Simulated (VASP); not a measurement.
# Mg3CO3 in VASP: a series of runs

Runs on Mg3CO3. Level: PBE. Tasks: single point.

Everything below comes from runs of VASP 6.6.1. Logs are shortened: lines on timing, memory, paths and dates and some standing lists are left out, and cuts for length are marked.

## Step 1: The cell of the first run

The cell holds a slab with vacuum, 7 atoms: a = 3.009 Å, b = 3.009 Å, c = 23.079 Å, α = 90.00°, β = 90.00°, γ = 120.00°.

## Step 2: Single point, PBE, collinear spin

INCAR reads:

```
PREC = Accurate
ENCUT = 520
EDIFF = 1E-6
ISMEAR = 0
SIGMA = 0.05
LREAL = F
LASPH = T
NELM = 150
ALGO = Normal
ISIF = 2
LWAVE = F
LCHARG = F
ISPIN = 2
MAGMOM = 0 0 0 0 0 0 2
LORBIT = 11
LDIPOL = T
IDIPOL = 3
DIPOL = 0.5 0.5 0.344
GGA = PE
NBANDS = 27
```

KPOINTS reads:

```
regular mesh
0
Gamma
  9 9 1
```

POSCAR reads:

```
Mg3CO3
1.0
    3.0085896345      0.0000000000      0.0000000000
   -1.5042948172      2.6055150530      0.0000000000
    0.0000000000      0.0000000000     23.0789991983
O Mg C
3 3 1
Direct
    0.3333333333      0.6666666667      0.1733177408
    0.0000000000      0.0000000000      0.2797566348
    0.6666666667      0.3333333333      0.3878522578
    0.6666666667      0.3333333333      0.2265371878
    0.3333333333      0.6666666667      0.3281901435
    0.0000000000      0.0000000000      0.4367173425
    0.2222222222     -0.2222222222      0.5766714182
```

Potentials or basis: VASP PAW PBE potentials, release 64 (O, Mg, C).

Started as:

```sh
cat potpaw_PBE.64/O/POTCAR potpaw_PBE.64/Mg/POTCAR potpaw_PBE.64/C/POTCAR > POTCAR
mpirun -np 1 vasp_std > vasp.out
```

OUTCAR:

```text
PREC = Accurate
   ENCUT = 520
   EDIFF = 1E-6
   ISMEAR = 0
   LREAL = F
   LASPH = T
   NELM = 150
   ISIF = 2
   ISPIN = 2
   LORBIT = 11
   GGA = PE

 ion  position               nearest neighbor table
   1  0.333  0.667  0.173-   4 2.13   4 2.13   4 2.13
   2  0.000  0.000  0.280-   5 2.07   5 2.07   5 2.07   4 2.13   4 2.13   4 2.13
   3  0.667  0.333  0.388-   6 2.07   6 2.07   6 2.07   5 2.22   5 2.22   5 2.22
   4  0.667  0.333  0.227-   1 2.13   2 2.13   1 2.13   2 2.13   2 2.13   1 2.13   5 2.92   5 2.92
                             5 2.92
   5  0.333  0.667  0.328-   2 2.07   2 2.07   2 2.07   3 2.22   3 2.22   3 2.22   4 2.92   4 2.92
                             4 2.92   6 3.05   6 3.05   6 3.05
   6  0.000  0.000  0.437-   3 2.07   3 2.07   3 2.07   5 3.05   5 3.05   5 3.05
   7  0.222  0.778  0.577-

  LATTYP: Found a hexagonal cell.
 ALAT       =     3.0085896345
 C/A-ratio  =     7.6710359345

  Lattice vectors:

 A1 = (   3.0085896345,   0.0000000000,   0.0000000000)
 A2 = (  -1.5042948172,   2.6055150530,   0.0000000000)
 A3 = (   0.0000000000,   0.0000000000,  23.0789991983)

Analysis of symmetry for initial positions (statically):
=====================================================================
 Subroutine PRICEL returns:
 Original cell was already a primitive cell.

 Routine SETGRP: Setting up the symmetry group for a
 hexagonal supercell.

 Subroutine GETGRP returns: Found  2 space group operations
 (whereof  2 operations were pure point group operations)
 out of a pool of 24 trial point group operations.

The static configuration has the point symmetry C_1h.

Analysis of symmetry for dynamics (positions and initial velocities):
=====================================================================
 Subroutine PRICEL returns:
 Original cell was already a primitive cell.

 Routine SETGRP: Setting up the symmetry group for a
 hexagonal supercell.

 Subroutine GETGRP returns: Found  2 space group operations
 (whereof  2 operations were pure point group operations)
 out of a pool of 24 trial point group operations.

The dynamic configuration has the point symmetry C_1h.

Analysis of structural, dynamic, and magnetic symmetry:
=====================================================================
 Subroutine PRICEL returns:
 Original cell was already a primitive cell.

 Routine SETGRP: Setting up the symmetry group for a
 hexagonal supercell.

 Subroutine GETGRP returns: Found  2 space group operations
 (whereof  2 operations were pure point group operations)
 out of a pool of 24 trial point group operations.

The overall configuration has the point symmetry C_1h.

 Subroutine INISYM returns: Found  2 space group operations
 (whereof  2 operations are pure point group operations),
 and found     1 'primitive' translations

----------------------------------------------------------------------------------------

                                     Primitive cell

  volume of cell :     180.9146

  direct lattice vectors                    reciprocal lattice vectors
     3.008589634  0.000000000  0.000000000     0.332381654  0.191900638  0.000000000
    -1.504294817  2.605515053  0.000000000     0.000000000  0.383801275  0.000000000
     0.000000000  0.000000000 23.078999198     0.000000000  0.000000000  0.043329435

  length of vectors
     3.008589634  3.008589634 23.078999198     0.383801275  0.383801275  0.043329435

  position of ions in fractional coordinates (direct lattice)
     0.333333333  0.666666667  0.173317741
     0.000000000  0.000000000  0.279756635
     0.666666667  0.333333333  0.387852258
     0.666666667  0.333333333  0.226537188
     0.333333333  0.666666667  0.328190144
     0.000000000  0.000000000  0.436717343
     0.222222222  0.777777778  0.576671418

  ion indices of the primitive-cell ions
   primitive index   ion index
                 1           1
                 2           2
                 3           3
                 4           4
[... 58 lines left out ...]
   total plane-waves  NPLWV = 103680
   dimension x,y,z NGX =    24 NGY =   24 NGZ =  180
   dimension x,y,z NGXF=    48 NGYF=   48 NGZF=  360
   ions per type =               3   3   1
   NGX,Y,Z   is equivalent  to a cutoff of  13.26, 13.26, 12.97 a.u.
   NGXF,Y,Z  is equivalent  to a cutoff of  26.52, 26.52, 25.93 a.u.
 SYSTEM =  unknown system
   PREC   = accura    normal or accurate (medium, high low for compatibility)
   ISTART =      0    job   : 0-new  1-cont  2-samecut
   ICHARG =      2    charge: 1-file 2-atom 10-const
   ISPIN  =      2    spin polarized calculation?
   LNONCOLLINEAR =      F non collinear calculations
   LSORBIT =      F    spin-orbit coupling
   LASPH  =      T    aspherical Exc in radial PAW
   ENCUT  =  520.0 eV  38.22 Ry    6.18 a.u.   5.59  5.59 42.91*2*pi/ulx,y,z
   NELM   =    150;   NELMIN=  2; NELMDL= -5     # of ELM steps
   EDIFF  = 0.1E-05   stopping-criterion for ELM
   LREAL  =      F    real-space projection
   EDIFFG = 0.1E-04   stopping-criterion for IOM
   NSW    =      0    number of steps for IOM
   IBRION =     -1    ionic relax: 0-MD 1-quasi-New 2-CG
   NFREE  =      0    steps in history (QN), initial steepest desc. (CG)
   ISIF   =      2    stress and relaxation
   ISYM   =      2    0-nonsym 1-usesym 2-fastsym
   POTIM  = 0.5000    time-step for ionic-motion
   TEBEG  =    0.0;   TEEND  =   0.0 temperature during run
   PSTRESS=    0.0 pullay stress
   NELECT =      28.0000    total number of electrons
   NUPDOWN=      -1.0000    fix difference up-down
   EMIN   =  10.00;   EMAX   =-10.00  energy-range for DOS
   EFERMI =   0.00;   METHOD = LEGACY
   ISMEAR =     0;   SIGMA  =   0.05  broadening in eV -4-tet -1-fermi 0-gaus
   EFERMI_NEDOS =   21; number of points for ismear=-14 and -15
   IALGO  =     38    algorithm
   IMIX   =      4    mixing-type and parameters
     AMIX     =   0.40;   BMIX     =  1.00
     AMIX_MAG =   1.60;   BMIX_MAG =  1.00
  volume/ion in A,a.u.               =      25.84       174.41
  Fermi-wavevector in a.u.,A,eV,Ry     =   0.878961  1.660996 10.511489  0.772573
  Thomas-Fermi vector in A             =   1.999119
   LORBIT       =     11    0 simple, 1 ext, 2 COOP (PROOUT), +10 PAW based schemes
   GGA     = PE    functional components
   LHFCALC =     F    Hartree Fock is set to
   AEXX    =    0.0000 exact exchange contribution
   IVDW    =     0    specifies the selected vdW correction
   LEPSILON=     F    determine dielectric tensor
   LRPA    =     F    only Hartree local field effects (RPA)
 spin polarized calculation
 Gauss-broadening in eV      SIGMA  =   0.05
  energy-cutoff  :      520.00
  volume of cell :      180.91
 maximum number of plane-waves:      4908
   NGX = 11   NGY = 11   NGZ = 85

 dipolmoment           0.000000      0.000000      0.116115 electrons x Angstroem

 number of electron      28.0000003 magnetization       0.7651581

 dipolmoment           0.000000      0.000000     -0.163886 electrons x Angstroem

 Free energy of the ion-electron system (eV)
  ---------------------------------------------------
  ext. energy  EPLUGINS =         0.00000000
  ---------------------------------------------------
  free energy    TOTEN  =       -33.12887097 eV

  energy without entropy =      -33.12159402  energy(sigma->0) =      -33.12523249

 E-fermi :  -3.0011     XC(G=0):  -5.2289

 val. band max:       -3.0168259234   @ k =   0.1111   0.0000   0.0000
 cond. band min:      -2.9660448477   @ k =  -0.3333   0.3333   0.0000
 fundamental gap:      0.0507810757
 Fermi energy:        -3.0010795010

 spin component 1

 k-point     1 :       0.0000    0.0000    0.0000
  band No.  band energies     occupation
      1     -23.2383      1.00000
      2     -21.9991      1.00000
      3     -18.7164      1.00000
      4     -12.7284      1.00000
      5     -10.1029      1.00000
      6      -7.7687      1.00000
[... 685 lines left out ...]
     25       7.6492      0.00000
     26       7.8383      0.00000

 [... further k-points ...]

 spin component 2

 k-point     1 :       0.0000    0.0000    0.0000
  band No.  band energies     occupation
      1     -23.2630      1.00000
      2     -22.0040      1.00000
      3     -18.7238      1.00000
      4     -11.7680      1.00000
      5     -10.1384      1.00000
      6      -7.7837      1.00000
[... 685 lines left out ...]
     25       7.8461      0.00000
     26       8.0171      0.00000

 [... further k-points ...]

 [bands above 26 left out]

------------------------ aborting loop because EDIFF is reached ----------------------------------------

 vacuum level on the upper side and lower side of the slab       (xc-potential included)        -1.851         1.844

  FORCE on cell =-STRESS in cart. coord.  units (eV):
  Direction    XX          YY          ZZ          XY          YZ          ZX
  --------------------------------------------------------------------------------------
  -------------------------------------------------------------------------------------
  Total       -1.4886250     -1.4405645     -3.7483978      0.0416216      0.0066752     -0.0115662
  in kB      -13.1832463    -12.7576230    -33.1957698      0.3686006      0.0591152     -0.1024301
  external PRESSURE =     -19.7122130 kB  Pullay stress =       0.0000000 kB

 VOLUME and BASIS-vectors are now :
 -----------------------------------------------------------------------------
  energy-cutoff  :      520.00
  volume of cell :      180.91
      direct lattice vectors                 reciprocal lattice vectors
     3.008589634  0.000000000  0.000000000     0.332381654  0.191900638  0.000000000
    -1.504294817  2.605515053  0.000000000     0.000000000  0.383801275  0.000000000
     0.000000000  0.000000000 23.078999198     0.000000000  0.000000000  0.043329435

 POSITION                                       TOTAL-FORCE (eV/Angst)
 -----------------------------------------------------------------------------------
     -0.00000      1.73701      4.00000         0.000003     -0.000002      1.596847
      0.00000      0.00000      6.45650        -0.000208      0.000120      1.531455
      1.50429      0.86851      8.95124        -0.003337      0.001926      0.269949
      1.50429      0.86851      5.22825         0.000038     -0.000022     -3.019840
     -0.00000      1.73701      7.57430        -0.000155      0.000089     -0.140810
      0.00000      0.00000     10.07900         0.008771     -0.005064      0.729942
     -0.50143      2.02651     13.30900        -0.005113      0.002952     -0.967542
 -----------------------------------------------------------------------------------
    total drift:                                0.000021     -0.000012      0.001009

  FREE ENERGIE OF THE ION-ELECTRON SYSTEM (eV)
  ---------------------------------------------------
  free  energy   TOTEN  =       -33.1288709656 eV

  energy  without entropy=      -33.1215940190  energy(sigma->0) =      -33.12523249

 vacuum level on the upper side and lower side of the slab         3.227         7.008

 total charge

# of ion       s       p       d       tot
------------------------------------------
    1        1.594   3.219   0.000   4.813
    2        1.548   3.553   0.000   5.101
    3        1.553   3.514   0.000   5.068
    4        0.151   0.167   0.069   0.387
    5        0.149   0.172   0.074   0.395
    6        0.173   0.145   0.048   0.366
    7        1.063   0.879   0.000   1.941
--------------------------------------------------
tot          6.231  11.649   0.190  18.071

 magnetization (x)

# of ion       s       p       d       tot
------------------------------------------
    1       -0.000  -0.004   0.000  -0.004
    2        0.000  -0.002   0.000  -0.002
    3       -0.001  -0.015   0.000  -0.017
    4        0.000  -0.000   0.000   0.000
    5        0.000  -0.000  -0.000   0.000
    6       -0.007  -0.003   0.001  -0.010
    7        0.019   0.394   0.000   0.412
--------------------------------------------------
tot          0.010   0.369   0.000   0.380
```

It took 22 min on 1 thread of Intel Xeon 8259CL, shared host; peak memory 0.52 GiB.

Results:

```yaml
Free_energy: -33.1289 eV
Largest_force: 3.020 eV/Å
Net_moment: 0.77 μB per cell
Site_moments: O -0.00, -0.02 (each value once); Mg +0.00, -0.01 (each value once); C +0.41 μB
Valence_electrons_inside_the_program's_atomic_spheres: O 4.81, 5.10, 5.07; Mg 0.39, 0.40, 0.37; C 1.94
```

Forces on the atoms (eV/Å):
```
O    0.000  0.000  1.597
O    0.000  0.000  1.531
O   -0.003  0.002  0.270
Mg   0.000  0.000 -3.020
Mg   0.000  0.000 -0.141
Mg   0.009 -0.005  0.730
C   -0.005  0.003 -0.968
```

Caveat: a moment this small can come from the mesh or the smearing.

## Step 3: Single point, PBE, collinear spin

INCAR reads:

```
ALGO = Normal ; DIPOL = 0.5 0.5 0.334
EDIFF = 1E-7 ; ENCUT = 520
GGA = PE ; IDIPOL = 3
ISIF = 2 ; ISMEAR = 0
ISPIN = 2 ; LASPH = T
LCHARG = F ; LDIPOL = T
LORBIT = 11 ; LREAL = F
LWAVE = F ; MAGMOM = 0 0 0 0 0 0 2
NBANDS = 27 ; NELM = 150
PREC = Accurate ; SIGMA = 0.05
```

KPOINTS reads:

```
k-points
0
Gamma
  9 9 1
```

POSCAR: that of step 2 with these lines changed.

```diff
@@ -14,2 +14,2 @@
     0.0000000000      0.0000000000      0.4367173425
-    0.2222222222     -0.2222222222      0.5766714182
+    0.4444444444     -0.4444444444      0.5060444388
```

Potentials or basis: VASP PAW PBE potentials, release 64 (O, Mg, C).

Started as:

```sh
cat potpaw_PBE.64/O/POTCAR potpaw_PBE.64/Mg/POTCAR potpaw_PBE.64/C/POTCAR > POTCAR
mpirun -np 1 vasp_std > vasp.out
```

It took 35 min on 1 thread of Intel Xeon 8259CL, shared host; peak memory 0.52 GiB.

Results (log left out):

```yaml
Free_energy: -34.9069 eV
Largest_force: 2.505 eV/Å
Net_moment: 1.13 μB per cell
Site_moments: O +0.01, +0.05 (each value once); Mg -0.00, +0.00, +0.03; C +0.50 μB
Valence_electrons_inside_the_program's_atomic_spheres: O 4.81, 5.10, 5.07; Mg 0.39, 0.42 (each value once); C 2.08
```

Forces on the atoms (eV/Å):
```
O    0.000  0.000  1.322
O    0.002 -0.001  0.999
O    0.122 -0.070 -0.330
Mg   0.000  0.000 -2.505
Mg   0.003 -0.002  0.468
Mg   0.172 -0.099 -0.248
C   -0.298  0.172  0.295
```

Levels at points of the mesh, in eV from the Fermi level:
Spin up:
| k point | band 12 | band 13 | band 14 | band 15 | band 16 | band 17 | band 18 | band 19 |
| --- | --- | --- | --- | --- | --- | --- | --- | --- |
| (0.00, 0.00, 0.00) | -0.55 | 0.42 | 0.42 | 1.89 | 2.19 | 3.36 | 5.07 | 6.06 |
Spin down:
| k point | band 10 | band 11 | band 12 | band 13 | band 14 | band 15 | band 16 | band 17 | band 18 | band 19 |
| --- | --- | --- | --- | --- | --- | --- | --- | --- | --- | --- |
| (0.00, 0.00, 0.00) | -2.21 | -0.71 | -0.06 | 0.42 | 0.42 | 2.57 | 3.01 | 3.57 | 5.16 | 6.47 |

Caveat: a moment this small can come from the mesh or the smearing.

(Continued in part 2 of 2.)
